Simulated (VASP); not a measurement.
Here is a VASP 6.6.1 calculation.

Contents of INCAR:

```
  ALGO = All
  EDIFF = 1E-6
  ENCUT = 550
  GGA = PS
  GGA_COMPAT = False
  ISEARCH = 1
  ISIF = 2
  ISMEAR = -1
  ISPIN = 2
  KPAR = 4
  LASPH = True
  LCHARG = False
  LMAXMIX = 4
  LORBIT = 11
  LREAL = False
  LWAVE = False
  MAGMOM = 2 2 2 1
  NBANDS = 32
  NELM = 300
  PREC = Accurate
  SIGMA = 0.05
```

The input KPOINTS:

```
k-points
0
Gamma
  8 8 8
```

File POSCAR:

```
TiCo3
1.0
    3.5946496958      0.0000000000      0.0000000000
    0.0000000000      3.5946496958      0.0000000000
    0.0000000000      0.0000000000      3.5946496958
Co Ti
3 1
Direct
    0.5000000000      0.5000000000      0.0000000000
    0.5000000000      0.0000000000      0.5000000000
    0.0000000000      0.5000000000      0.5000000000
    0.0000000000      0.0000000000      0.0000000000
```

Potentials or basis: VASP PAW PBE potentials, release 64 (Co, Ti_sv).

Launch:

```bash
$ cat potpaw_PBE.64/Co/POTCAR potpaw_PBE.64/Ti_sv/POTCAR > POTCAR
$ mpirun -np 4 vasp_std > vasp.out
```

Problem. Estimate the pressure.

Solution. -8.0 GPa.

Problem. Predict the site moments.

Solution. Co +1.03; Ti -0.39 μB.

Problem. What does it give for the net moment?

Solution. 2.59 μB per cell.

Caveat: the cell stands under tension; the PAW data sets were made with another functional, which shifts forces and pressure a little.

Time and hardware: the PBEsol single point behind this (4 atoms in its input) took 32 s of wall time on 4 MPI ranks of AMD EPYC 9R45 (Zen 5). The host was shared, so the time is rough.
